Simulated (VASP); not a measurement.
# FrF in VASP: further runs

The runs below take FrF through single point, with PBE, HSE06.

Everything below comes from runs of VASP 6.6.1. Logs are shortened: lines on timing, memory, paths and dates and some standing lists are left out, and cuts for length are marked.

## (1) The cell of the first run

It takes space group P4mm (No. 99, tetragonal). The conventional cell has a = 3.815 Å, b = 3.815 Å, c = 3.815 Å, α = 90.00°, β = 90.00°, γ = 90.00°. Fr (site symmetry 4mm) has 8 F at 3.26 to 3.35 Å and 6 Fr at 3.82 Å within 4.3 Å. Within 4.3 Å of F (site symmetry 4mm) lie 8 Fr at 3.26 to 3.35 Å and 6 F at 3.82 Å.

## (2) Single point, PBE

INCAR reads:

```
SYSTEM = FrF
PREC = Accurate ; ENCUT = 600
EDIFF = 1E-6 ; ISMEAR = 0
SIGMA = 0.05 ; LREAL = .FALSE.
LASPH = .TRUE. ; NELM = 120
ALGO = Normal ; ISIF = 2
LWAVE = .FALSE. ; LCHARG = .FALSE.
GGA = PE ; NBANDS = 15
GGA_COMPAT = .FALSE.
```

KPOINTS reads:

```
regular mesh
0
G
  10 10 10
  0 0 0
```

POSCAR reads:

```
FrF
1.0
    3.8152046831      0.0000000000      0.0000000000
    0.0000000000      3.8152046831      0.0000000000
    0.0000000000      0.0000000000      3.8152046831
Fr F
1 1
Direct
    0.0000000000      0.0000000000      0.0000000000
    0.5000000000      0.5209687308      0.5000000000
```

Potentials or basis: VASP PAW PBE potentials, release 64 (Fr_sv, F).

The run is started by

```bash
$ cat potpaw_PBE.64/Fr_sv/POTCAR potpaw_PBE.64/F/POTCAR > POTCAR
$ mpirun -np 1 vasp_std > vasp.out
```

OUTCAR:

```text
SYSTEM = FrF
   PREC = Accurate
   ENCUT = 600
   EDIFF = 1E-6
   ISMEAR = 0
   LREAL = .FALSE.
   LASPH = .TRUE.
   NELM = 120
   ISIF = 2
   GGA = PE

 ion  position               nearest neighbor table
   1  0.000  0.000  0.000-
   2  0.500  0.521  0.500-

  LATTYP: Found a simple cubic cell.
 ALAT       =     3.8152046831

  Lattice vectors:

 A1 = (   3.8152046831,   0.0000000000,   0.0000000000)
 A2 = (   0.0000000000,   3.8152046831,   0.0000000000)
 A3 = (   0.0000000000,   0.0000000000,   3.8152046831)

Analysis of symmetry for initial positions (statically):
=====================================================================
 Subroutine PRICEL returns:
 Original cell was already a primitive cell.

 Routine SETGRP: Setting up the symmetry group for a
 simple cubic supercell.

 Subroutine GETGRP returns: Found  8 space group operations
 (whereof  8 operations were pure point group operations)
 out of a pool of 48 trial point group operations.

The static configuration has the point symmetry C_4v.

Analysis of symmetry for dynamics (positions and initial velocities):
=====================================================================
 Subroutine PRICEL returns:
 Original cell was already a primitive cell.

 Routine SETGRP: Setting up the symmetry group for a
 simple cubic supercell.

 Subroutine GETGRP returns: Found  8 space group operations
 (whereof  8 operations were pure point group operations)
 out of a pool of 48 trial point group operations.

The dynamic configuration has the point symmetry C_4v.

 Subroutine INISYM returns: Found  8 space group operations
 (whereof  8 operations are pure point group operations),
 and found     1 'primitive' translations

----------------------------------------------------------------------------------------

                                     Primitive cell

  volume of cell :      55.5333

  direct lattice vectors                    reciprocal lattice vectors
     3.815204683  0.000000000  0.000000000     0.262109135  0.000000000  0.000000000
     0.000000000  3.815204683  0.000000000     0.000000000  0.262109135  0.000000000
     0.000000000  0.000000000  3.815204683     0.000000000  0.000000000  0.262109135

  length of vectors
     3.815204683  3.815204683  3.815204683     0.262109135  0.262109135  0.262109135

  position of ions in fractional coordinates (direct lattice)
     0.000000000  0.000000000  0.000000000
     0.500000000  0.520968731  0.500000000

  ion indices of the primitive-cell ions
   primitive index   ion index
                 1           1
                 2           2

----------------------------------------------------------------------------------------

 KPOINTS: regular mesh

Automatic generation of k-mesh.
 Grid dimensions read from file:
 generate k-points for:   10   10   10

 Generating k-lattice:

  Cartesian coordinates                     Fractional coordinates (reciprocal lattice)
     0.026210914  0.000000000  0.000000000     0.100000000  0.000000000  0.000000000
     0.000000000  0.026210914  0.000000000     0.000000000  0.100000000  0.000000000
     0.000000000  0.000000000  0.026210914     0.000000000  0.000000000  0.100000000

  Length of vectors
     0.026210914  0.026210914  0.026210914

  Shift w.r.t. Gamma in fractional coordinates (k-lattice)
     0.000000000  0.000000000  0.000000000

 Subroutine IBZKPT returns following result:
 ===========================================

 Found    126 irreducible k-points:

 Following reciprocal coordinates:
            Coordinates               Weight
  0.000000  0.000000  0.000000      1.000000
  0.100000  0.000000  0.000000      4.000000
  0.000000  0.100000  0.000000      2.000000
  0.200000  0.000000  0.000000      4.000000
  0.000000  0.200000  0.000000      2.000000
  0.300000  0.000000  0.000000      4.000000
[... 16 lines left out ...]
  0.500000  0.100000  0.000000      4.000000
  0.000000  0.500000  0.100000      4.000000
 [... further k-points ...]
   k-points           NKPTS =    126   k-points in BZ     NKDIM =    126   number of bands    NBANDS=     15
   number of dos      NEDOS =    301   number of ions     NIONS =      2
   total plane-waves  NPLWV =  27000
   dimension x,y,z NGX =    30 NGY =   30 NGZ =   30
   dimension x,y,z NGXF=    60 NGYF=   60 NGZF=   60
   ions per type =               1   1
   NGX,Y,Z   is equivalent  to a cutoff of  13.07, 13.07, 13.07 a.u.
   NGXF,Y,Z  is equivalent  to a cutoff of  26.14, 26.14, 26.14 a.u.
 SYSTEM =  FrF
   PREC   = accura    normal or accurate (medium, high low for compatibility)
   ISTART =      0    job   : 0-new  1-cont  2-samecut
   ICHARG =      2    charge: 1-file 2-atom 10-const
   ISPIN  =      1    spin polarized calculation?
   LNONCOLLINEAR =      F non collinear calculations
   LSORBIT =      F    spin-orbit coupling
   LASPH  =      T    aspherical Exc in radial PAW
   ENCUT  =  600.0 eV  44.10 Ry    6.64 a.u.   7.62  7.62  7.62*2*pi/ulx,y,z
   NELM   =    120;   NELMIN=  2; NELMDL= -5     # of ELM steps
   EDIFF  = 0.1E-05   stopping-criterion for ELM
   LREAL  =      F    real-space projection
   EDIFFG = 0.1E-04   stopping-criterion for IOM
   NSW    =      0    number of steps for IOM
   IBRION =     -1    ionic relax: 0-MD 1-quasi-New 2-CG
   NFREE  =      0    steps in history (QN), initial steepest desc. (CG)
   ISIF   =      2    stress and relaxation
   ISYM   =      2    0-nonsym 1-usesym 2-fastsym
   POTIM  = 0.5000    time-step for ionic-motion
   TEBEG  =    0.0;   TEEND  =   0.0 temperature during run
   PSTRESS=    0.0 pullay stress
   NELECT =      16.0000    total number of electrons
   NUPDOWN=      -1.0000    fix difference up-down
   EMIN   =  10.00;   EMAX   =-10.00  energy-range for DOS
[... 5 lines left out ...]
     AMIX     =   0.40;   BMIX     =  1.00
     AMIX_MAG =   1.60;   BMIX_MAG =  1.00
  volume/ion in A,a.u.               =      27.77       187.38
  Fermi-wavevector in a.u.,A,eV,Ry     =   1.081260  2.043286 15.906900  1.169124
  Thomas-Fermi vector in A             =   2.217272
   LORBIT       =      0    0 simple, 1 ext, 2 COOP (PROOUT), +10 PAW based schemes
   GGA     = PE    functional components
   LHFCALC =     F    Hartree Fock is set to
   AEXX    =    0.0000 exact exchange contribution
   IVDW    =     0    specifies the selected vdW correction
   LEPSILON=     F    determine dielectric tensor
   LRPA    =     F    only Hartree local field effects (RPA)
 non-spin polarized calculation
 Gauss-broadening in eV      SIGMA  =   0.05
  energy-cutoff  :      600.00
  volume of cell :       55.53
 maximum number of plane-waves:      1868
   NGX = 15   NGY = 15   NGZ = 15

 number of electron      16.0000011 magnetization

 Free energy of the ion-electron system (eV)
  ---------------------------------------------------
  ext. energy  EPLUGINS =         0.00000000
  ---------------------------------------------------
  free energy    TOTEN  =        -7.40828448 eV

  energy without entropy =       -7.40828448  energy(sigma->0) =       -7.40828448

 E-fermi :  -0.2784     XC(G=0):  -8.7260

 val. band max:       -0.5607948243   @ k =   0.0000   0.0000   0.0000
 cond. band min:       4.3182431324   @ k =   0.0000   0.0000   0.0000
 fundamental gap:      4.8790379567
 Fermi energy:        -0.2783555175

 k-point     1 :       0.0000    0.0000    0.0000
  band No.  band energies     occupation
      1     -21.7692      2.00000
      2     -19.2167      2.00000
      3      -4.6892      2.00000
      4      -4.6892      2.00000
      5      -4.6870      2.00000
      6      -0.5666      2.00000
      7      -0.5608      2.00000
      8      -0.5608      2.00000
      9       4.3182      0.00000
     10       5.6334      0.00000
     11       5.6429      0.00000
     12      12.9167      0.00000
     13      12.9167      0.00000
     14      12.9197      0.00000
     15      13.5008      0.00000

 k-point     2 :       0.1000    0.0000    0.0000
  band No.  band energies     occupation
      1     -21.7520      2.00000
      2     -19.2217      2.00000
      3      -4.8844      2.00000
      4      -4.6597      2.00000
      5      -4.6578      2.00000
      6      -0.6662      2.00000
      7      -0.5893      2.00000
      8      -0.5849      2.00000
      9       4.6108      0.00000
     10       5.7047      0.00000
     11       5.9835      0.00000
     12      12.1770      0.00000
     13      12.1822      0.00000
     14      12.9669      0.00000
     15      13.0379      0.00000

 k-point     3 :       0.0000    0.1000    0.0000
  band No.  band energies     occupation
      1     -21.7521      2.00000
      2     -19.2216      2.00000
      3      -4.8829      2.00000
      4      -4.6598      2.00000
      5      -4.6598      2.00000
      6      -0.6706      2.00000
      7      -0.5845      2.00000
      8      -0.5845      2.00000
      9       4.6125      0.00000
     10       5.6983      0.00000
     11       5.9889      0.00000
     12      12.1784      0.00000
     13      12.1784      0.00000
     14      12.9680      0.00000
     15      13.0390      0.00000
[... 343 lines left out ...]
 k-point    23 :       0.5000    0.1000    0.0000
  band No.  band energies     occupation
      1     -21.5669      2.00000
      2     -19.2732      2.00000
      3      -6.3616      2.00000
      4      -4.6192      2.00000
      5      -4.3319      2.00000
      6      -1.2204      2.00000
      7      -0.8413      2.00000
      8      -0.8336      2.00000
      9       6.5299      0.00000
     10       6.9555      0.00000
     11       8.6698      0.00000
     12      10.1039      0.00000
     13      10.3155      0.00000
     14      11.7956      0.00000
     15      12.3873      0.00000

 k-point    24 :       0.0000    0.5000    0.1000
  band No.  band energies     occupation
      1     -21.5675      2.00000
      2     -19.2721      2.00000
      3      -6.3647      2.00000
      4      -4.6170      2.00000
      5      -4.3335      2.00000
      6      -1.2228      2.00000
      7      -0.8374      2.00000
      8      -0.8336      2.00000
      9       6.5305      0.00000
     10       6.9668      0.00000
     11       8.6820      0.00000
     12      10.0922      0.00000
     13      10.3028      0.00000
     14      11.7816      0.00000
     15      12.3954      0.00000

 [... further k-points ...]

------------------------ aborting loop because EDIFF is reached ----------------------------------------

  FORCE on cell =-STRESS in cart. coord.  units (eV):
  Direction    XX          YY          ZZ          XY          YZ          ZX
  --------------------------------------------------------------------------------------
  -------------------------------------------------------------------------------------
  Total       -0.0587556     -0.0528802     -0.0587556      0.0000000      0.0000000      0.0000000
  in kB       -1.6951422     -1.5256333     -1.6951422      0.0000000      0.0000000      0.0000000
  external PRESSURE =      -1.6386392 kB  Pullay stress =       0.0000000 kB

 VOLUME and BASIS-vectors are now :
 -----------------------------------------------------------------------------
  energy-cutoff  :      600.00
  volume of cell :       55.53
      direct lattice vectors                 reciprocal lattice vectors
     3.815204683  0.000000000  0.000000000     0.262109135  0.000000000  0.000000000
     0.000000000  3.815204683  0.000000000     0.000000000  0.262109135  0.000000000
     0.000000000  0.000000000  3.815204683     0.000000000  0.000000000  0.262109135

 POSITION                                       TOTAL-FORCE (eV/Angst)
 -----------------------------------------------------------------------------------
      0.00000      0.00000      0.00000         0.000000      0.006488     -0.000000
      1.90760      1.98760      1.90760        -0.000000     -0.006488      0.000000
 -----------------------------------------------------------------------------------
    total drift:                                0.000000     -0.000440      0.000000

  FREE ENERGIE OF THE ION-ELECTRON SYSTEM (eV)
  ---------------------------------------------------
  free  energy   TOTEN  =        -7.4082844848 eV

  energy  without entropy=       -7.4082844848  energy(sigma->0) =       -7.40828448
```

Run time: 44 s. Hardware: 1 thread of Intel Xeon 6975P-C (Granite Rapids), shared host; peak memory 0.3 GiB.

What came out:

```
Free energy            : -7.4083 eV
Pressure               : -0.2 GPa
Largest force          : 0.006 eV/Å
Band gap on the k mesh : 4.88 eV
```

Forces in eV/Å, atoms in the order of the input:
```
Fr   0.000  0.006  0.000
F    0.000 -0.006  0.000
```

Caveat: spin-orbit coupling is left out, which moves the levels of the heavy elements.

[end of part 1 of 2]
